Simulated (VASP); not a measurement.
# Hg3BiO3 (P4mm) in VASP: single point with PBE

Aim: the single point of Hg3BiO3 with PBE.

Program: VASP 6.6.1. These are calculated values, not measurements. Logs are shortened: lines on timing, memory, paths and dates and some standing lists are left out, and cuts for length are marked.

**1. The cell of the first run**

It takes space group P4mm (No. 99, tetragonal). Conventional cell: a = 4.228 Å, b = 4.228 Å, c = 8.094 Å, α = 90.00°, β = 90.00°, γ = 90.00°. Hg (site symmetry 2mm) has 2 O at 2.49 Å and 6 Hg at 2.99 to 3.08 Å within 3.3 Å. Within 3.2 Å of Hg (site symmetry 4mm) lie 4 O at 2.43 Å and 4 Hg at 3.08 Å. Bi (site symmetry 4mm) has 5 O at 2.31 to 2.41 Å within 3.0 Å. Within 3.0 Å of O (site symmetry 2mm) lie 2 Bi at 2.31 Å and 2 Hg at 2.43 Å and 4 O at 2.99 Å. Within 3.2 Å of O (site symmetry 4mm) lie 1 Bi at 2.41 Å and 4 Hg at 2.49 Å.

The cell was generated, and may not be a known phase.

**2. Single point, PBE**

INCAR

```
SYSTEM = Hg3BiO3
PREC = Accurate
ENCUT = 600
EDIFF = 1E-6
ISMEAR = 0
SIGMA = 0.15
LREAL = .FALSE.
LASPH = .TRUE.
NELM = 120
ALGO = Normal
ISIF = 2
LWAVE = .FALSE.
LCHARG = .FALSE.
GGA = PE
NBANDS = 44
GGA_COMPAT = .FALSE.
```

KPOINTS

```
regular mesh
0
G
  3 3 2
  0 0 0
```

POSCAR

```
Hg3BiO3
1.0
    4.2275759283      0.0000000000      0.0000000000
    0.0000000000      4.2275759283      0.0000000000
    0.0000000000      0.0000000000      8.0937464106
Hg Bi O
3 1 3
Direct
    0.5000000000      0.0000000000      0.1278095930
    0.0000000000      0.5000000000      0.1278095930
    0.0000000000      0.0000000000      0.4049318793
    0.5000000000      0.5000000000      0.6671281684
    0.5000000000      0.0000000000      0.5528599706
    0.0000000000      0.5000000000      0.5528599706
    0.5000000000      0.5000000000      0.9647219351
```

Potentials or basis: VASP PAW PBE potentials, release 64 (Hg, Bi_d, O).

The run is started by

```console
> cat potpaw_PBE.64/Hg/POTCAR potpaw_PBE.64/Bi_d/POTCAR potpaw_PBE.64/O/POTCAR > POTCAR
> mpirun -np 1 vasp_std > vasp.out
```

OUTCAR:

```text
SYSTEM = Hg3BiO3
   PREC = Accurate
   ENCUT = 600
   EDIFF = 1E-6
   ISMEAR = 0
   LREAL = .FALSE.
   LASPH = .TRUE.
   NELM = 120
   ISIF = 2
   GGA = PE

 ion  position               nearest neighbor table
   1  0.500  0.000  0.128-   7 2.49   7 2.49   2 2.99   2 2.99   2 2.99   2 2.99   3 3.08   3 3.08

   2  0.000  0.500  0.128-   7 2.49   7 2.49   1 2.99   1 2.99   1 2.99   1 2.99   3 3.08   3 3.08

   3  0.000  0.000  0.405-   5 2.43   6 2.43   6 2.43   5 2.43   2 3.08   1 3.08   1 3.08   2 3.08
                             4 3.67   4 3.67   4 3.67   4 3.67
   4  0.500  0.500  0.667-   5 2.31   6 2.31   5 2.31   6 2.31   7 2.41   3 3.67   3 3.67   3 3.67
                             3 3.67
   5  0.500  0.000  0.553-   4 2.31   4 2.31   3 2.43   3 2.43
   6  0.000  0.500  0.553-   4 2.31   4 2.31   3 2.43   3 2.43
   7  0.500  0.500  0.965-   4 2.41   2 2.49   1 2.49   1 2.49   2 2.49

  LATTYP: Found a simple tetragonal cell.
 ALAT       =     4.2275759283
 C/A-ratio  =     1.9145123702

  Lattice vectors:

 A1 = (   4.2275759283,   0.0000000000,   0.0000000000)
 A2 = (   0.0000000000,   4.2275759283,   0.0000000000)
 A3 = (   0.0000000000,   0.0000000000,   8.0937464106)

Analysis of symmetry for initial positions (statically):
=====================================================================
 Subroutine PRICEL returns:
 Original cell was already a primitive cell.

 Routine SETGRP: Setting up the symmetry group for a
 simple tetragonal supercell.

 Subroutine GETGRP returns: Found  8 space group operations
 (whereof  8 operations were pure point group operations)
 out of a pool of 16 trial point group operations.

The static configuration has the point symmetry C_4v.

Analysis of symmetry for dynamics (positions and initial velocities):
=====================================================================
 Subroutine PRICEL returns:
 Original cell was already a primitive cell.

 Routine SETGRP: Setting up the symmetry group for a
 simple tetragonal supercell.

 Subroutine GETGRP returns: Found  8 space group operations
 (whereof  8 operations were pure point group operations)
 out of a pool of 16 trial point group operations.

The dynamic configuration has the point symmetry C_4v.

 Subroutine INISYM returns: Found  8 space group operations
 (whereof  8 operations are pure point group operations),
 and found     1 'primitive' translations

----------------------------------------------------------------------------------------

                                     Primitive cell

  volume of cell :     144.6547

  direct lattice vectors                    reciprocal lattice vectors
     4.227575928  0.000000000  0.000000000     0.236542174  0.000000000  0.000000000
     0.000000000  4.227575928  0.000000000     0.000000000  0.236542174  0.000000000
     0.000000000  0.000000000  8.093746411     0.000000000  0.000000000  0.123552178

  length of vectors
     4.227575928  4.227575928  8.093746411     0.236542174  0.236542174  0.123552178

  position of ions in fractional coordinates (direct lattice)
     0.500000000  0.000000000  0.127809593
     0.000000000  0.500000000  0.127809593
     0.000000000  0.000000000  0.404931879
     0.500000000  0.500000000  0.667128168
     0.500000000  0.000000000  0.552859971
     0.000000000  0.500000000  0.552859971
     0.500000000  0.500000000  0.964721935

  ion indices of the primitive-cell ions
   primitive index   ion index
                 1           1
                 2           2
                 3           3
                 4           4
                 5           5
                 6           6
                 7           7

----------------------------------------------------------------------------------------

 KPOINTS: regular mesh

Automatic generation of k-mesh.
 Grid dimensions read from file:
 generate k-points for:    3    3    2

 Generating k-lattice:

  Cartesian coordinates                     Fractional coordinates (reciprocal lattice)
     0.078847391  0.000000000  0.000000000     0.333333333  0.000000000  0.000000000
     0.000000000  0.078847391  0.000000000     0.000000000  0.333333333  0.000000000
     0.000000000  0.000000000  0.061776089     0.000000000  0.000000000  0.500000000

  Length of vectors
     0.078847391  0.078847391  0.061776089

  Shift w.r.t. Gamma in fractional coordinates (k-lattice)
     0.000000000  0.000000000  0.000000000

 Subroutine IBZKPT returns following result:
 ===========================================

 Found      6 irreducible k-points:

 Following reciprocal coordinates:
            Coordinates               Weight
  0.000000  0.000000  0.000000      1.000000
  0.333333  0.000000  0.000000      4.000000
  0.333333  0.333333  0.000000      4.000000
  0.000000  0.000000  0.500000      1.000000
  0.333333  0.000000  0.500000      4.000000
  0.333333  0.333333  0.500000      4.000000
   k-points           NKPTS =      6   k-points in BZ     NKDIM =      6   number of bands    NBANDS=     44
   number of dos      NEDOS =    301   number of ions     NIONS =      7
   total plane-waves  NPLWV =  90720
   dimension x,y,z NGX =    36 NGY =   36 NGZ =   70
   dimension x,y,z NGXF=    72 NGYF=   72 NGZF=  140
   ions per type =               3   1   3
   NGX,Y,Z   is equivalent  to a cutoff of  14.16, 14.16, 14.38 a.u.
   NGXF,Y,Z  is equivalent  to a cutoff of  28.31, 28.31, 28.76 a.u.
 SYSTEM =  Hg3BiO3
   PREC   = accura    normal or accurate (medium, high low for compatibility)
   ISTART =      0    job   : 0-new  1-cont  2-samecut
   ICHARG =      2    charge: 1-file 2-atom 10-const
   ISPIN  =      1    spin polarized calculation?
   LNONCOLLINEAR =      F non collinear calculations
   LSORBIT =      F    spin-orbit coupling
   LASPH  =      T    aspherical Exc in radial PAW
   ENCUT  =  600.0 eV  44.10 Ry    6.64 a.u.   8.44  8.44 16.17*2*pi/ulx,y,z
   NELM   =    120;   NELMIN=  2; NELMDL= -5     # of ELM steps
   EDIFF  = 0.1E-05   stopping-criterion for ELM
   LREAL  =      F    real-space projection
   EDIFFG = 0.1E-04   stopping-criterion for IOM
   NSW    =      0    number of steps for IOM
   IBRION =     -1    ionic relax: 0-MD 1-quasi-New 2-CG
   NFREE  =      0    steps in history (QN), initial steepest desc. (CG)
   ISIF   =      2    stress and relaxation
   ISYM   =      2    0-nonsym 1-usesym 2-fastsym
   POTIM  = 0.5000    time-step for ionic-motion
   TEBEG  =    0.0;   TEEND  =   0.0 temperature during run
   PSTRESS=    0.0 pullay stress
   NELECT =      69.0000    total number of electrons
   NUPDOWN=      -1.0000    fix difference up-down
   EMIN   =  10.00;   EMAX   =-10.00  energy-range for DOS
   EFERMI =   0.00;   METHOD = LEGACY
   ISMEAR =     0;   SIGMA  =   0.15  broadening in eV -4-tet -1-fermi 0-gaus
   EFERMI_NEDOS =   21; number of points for ismear=-14 and -15
   IALGO  =     38    algorithm
   IMIX   =      4    mixing-type and parameters
     AMIX     =   0.40;   BMIX     =  1.00
     AMIX_MAG =   1.60;   BMIX_MAG =  1.00
  volume/ion in A,a.u.               =      20.66       139.45
  Fermi-wavevector in a.u.,A,eV,Ry     =   1.279127  2.417200 22.261394  1.636166
  Thomas-Fermi vector in A             =   2.411630
   LORBIT       =      0    0 simple, 1 ext, 2 COOP (PROOUT), +10 PAW based schemes
   GGA     = PE    functional components
   LHFCALC =     F    Hartree Fock is set to
   AEXX    =    0.0000 exact exchange contribution
   IVDW    =     0    specifies the selected vdW correction
   LEPSILON=     F    determine dielectric tensor
   LRPA    =     F    only Hartree local field effects (RPA)
 non-spin polarized calculation
 Gauss-broadening in eV      SIGMA  =   0.15
  energy-cutoff  :      600.00
  volume of cell :      144.65
 maximum number of plane-waves:      4857
 NGX is ok and might be reduce to    36
   NGX = 17   NGY = 17   NGZ = 33

 number of electron      69.0000008 magnetization

 Free energy of the ion-electron system (eV)
  ---------------------------------------------------
  ext. energy  EPLUGINS =         0.00000000
  ---------------------------------------------------
  free energy    TOTEN  =       -21.93014659 eV

  energy without entropy =      -21.92125934  energy(sigma->0) =      -21.92570296

 E-fermi :   2.7124     XC(G=0):  -9.6658

 val. band max:        2.5822916045   @ k =   0.0000   0.0000   0.5000
 cond. band min:       2.9053837813   @ k =   0.3333   0.3333   0.5000
 fundamental gap:      0.3230921768
 Fermi energy:         2.7123792929

 k-point     1 :       0.0000    0.0000    0.0000
  band No.  band energies     occupation
      1     -20.0867      2.00000
      2     -20.0093      2.00000
      3     -19.9630      2.00000
      4     -19.9630      2.00000
      5     -19.9143      2.00000
      6     -15.5432      2.00000
[... 36 lines left out ...]
     43       9.8447      0.00000
     44      10.0286      0.00000

 k-point     2 :       0.3333    0.0000    0.0000
  band No.  band energies     occupation
      1     -20.0500      2.00000
      2     -20.0089      2.00000
      3     -19.9675      2.00000
      4     -19.9623      2.00000
      5     -19.9197      2.00000
      6     -15.1635      2.00000
[... 36 lines left out ...]
     43       9.1482      0.00000
     44      10.4391      0.00000

 k-point     3 :       0.3333    0.3333    0.0000
  band No.  band energies     occupation
      1     -20.0212      2.00000
      2     -20.0082      2.00000
      3     -19.9753      2.00000
      4     -19.9457      2.00000
      5     -19.9255      2.00000
      6     -14.9002      2.00000
[... 36 lines left out ...]
     43       8.5232      0.00000
     44       9.5503      0.00000

 k-point     4 :       0.0000    0.0000    0.5000
  band No.  band energies     occupation
      1     -20.0867      2.00000
      2     -20.0093      2.00000
      3     -19.9630      2.00000
      4     -19.9630      2.00000
      5     -19.9144      2.00000
      6     -15.5384      2.00000
[... 36 lines left out ...]
     43       9.0403      0.00000
     44       9.7132      0.00000

 k-point     5 :       0.3333    0.0000    0.5000
  band No.  band energies     occupation
      1     -20.0500      2.00000
      2     -20.0090      2.00000
      3     -19.9674      2.00000
      4     -19.9623      2.00000
      5     -19.9197      2.00000
      6     -15.1596      2.00000
[... 36 lines left out ...]
     43       9.2053      0.00000
     44      11.2181      0.00000

 k-point     6 :       0.3333    0.3333    0.5000
  band No.  band energies     occupation
      1     -20.0212      2.00000
      2     -20.0082      2.00000
      3     -19.9753      2.00000
      4     -19.9457      2.00000
      5     -19.9255      2.00000
      6     -14.8974      2.00000
[... 36 lines left out ...]
     43       8.5323      0.00000
     44       9.7544      0.00000

------------------------ aborting loop because EDIFF is reached ----------------------------------------

  FORCE on cell =-STRESS in cart. coord.  units (eV):
  Direction    XX          YY          ZZ          XY          YZ          ZX
  --------------------------------------------------------------------------------------
  -------------------------------------------------------------------------------------
  Total        0.1376049      0.1376049     -0.0481889      0.0000000      0.0000000     -0.0000000
  in kB        1.5240945      1.5240945     -0.5337348      0.0000000      0.0000000     -0.0000000
  external PRESSURE =       0.8381514 kB  Pullay stress =       0.0000000 kB

 VOLUME and BASIS-vectors are now :
 -----------------------------------------------------------------------------
  energy-cutoff  :      600.00
  volume of cell :      144.65
      direct lattice vectors                 reciprocal lattice vectors
     4.227575928  0.000000000  0.000000000     0.236542174  0.000000000  0.000000000
     0.000000000  4.227575928  0.000000000     0.000000000  0.236542174  0.000000000
     0.000000000  0.000000000  8.093746411     0.000000000  0.000000000  0.123552178

 POSITION                                       TOTAL-FORCE (eV/Angst)
 -----------------------------------------------------------------------------------
      2.11379      0.00000      1.03446        -0.000000      0.000000      0.010709
      0.00000      2.11379      1.03446        -0.000000      0.000000      0.010709
      0.00000      0.00000      3.27742        -0.000000      0.000000     -0.018170
      2.11379      2.11379      5.39957        -0.000000      0.000000      0.000857
      2.11379      0.00000      4.47471        -0.000000      0.000000      0.022531
      0.00000      2.11379      4.47471         0.000000      0.000000      0.022531
      2.11379      2.11379      7.80821        -0.000000     -0.000000     -0.049168
 -----------------------------------------------------------------------------------
    total drift:                                0.000000      0.000000     -0.000415

  FREE ENERGIE OF THE ION-ELECTRON SYSTEM (eV)
  ---------------------------------------------------
  free  energy   TOTEN  =       -21.9301465856 eV

  energy  without entropy=      -21.9212593378  energy(sigma->0) =      -21.92570296
```

Run time: 50 s. Hardware: 1 thread of Intel Xeon 8481C, shared host; peak memory 0.3 GiB.

Results:

```yaml
Free_energy: -21.9301 eV
Pressure: 0.1 GPa
Largest_force: 0.049 eV/Å
Band_gap_on_the_k_mesh: zero (an odd number of electrons rules out a gap without spin polarisation)
```

Forces in eV/Å, atoms in the order of the input:
```
Hg   0.000  0.000  0.011
Hg   0.000  0.000  0.011
Hg   0.000  0.000 -0.018
Bi   0.000  0.000  0.001
O    0.000  0.000  0.023
O    0.000  0.000  0.023
O    0.000  0.000 -0.049
```

Levels at points of the mesh, in eV from the Fermi level:
```csv
k point,band 30,band 31,band 32,band 33,band 34,band 35,band 36,band 37,band 38,band 39
"(0.00, 0.00, 0.00)",-2.39,-1.77,-1.75,-1.75,-1.55,0.22,2.05,2.25,3.63,3.63
"(0.00, 0.00, 0.50)",-2.49,-1.97,-1.72,-1.72,-1.55,-0.13,2.08,2.94,3.66,3.79
```

Caveat: the k points lie up to 0.50 Å⁻¹ apart, too coarse for converged energies and pressures of a metal; spin-orbit coupling is left out, which moves the levels of the heavy elements; an odd number of electrons without spin polarisation forces a metal; a magnetic or distorted state may lie lower.

The gap in the log of VASP goes by the Fermi energy; the results here count the filled bands.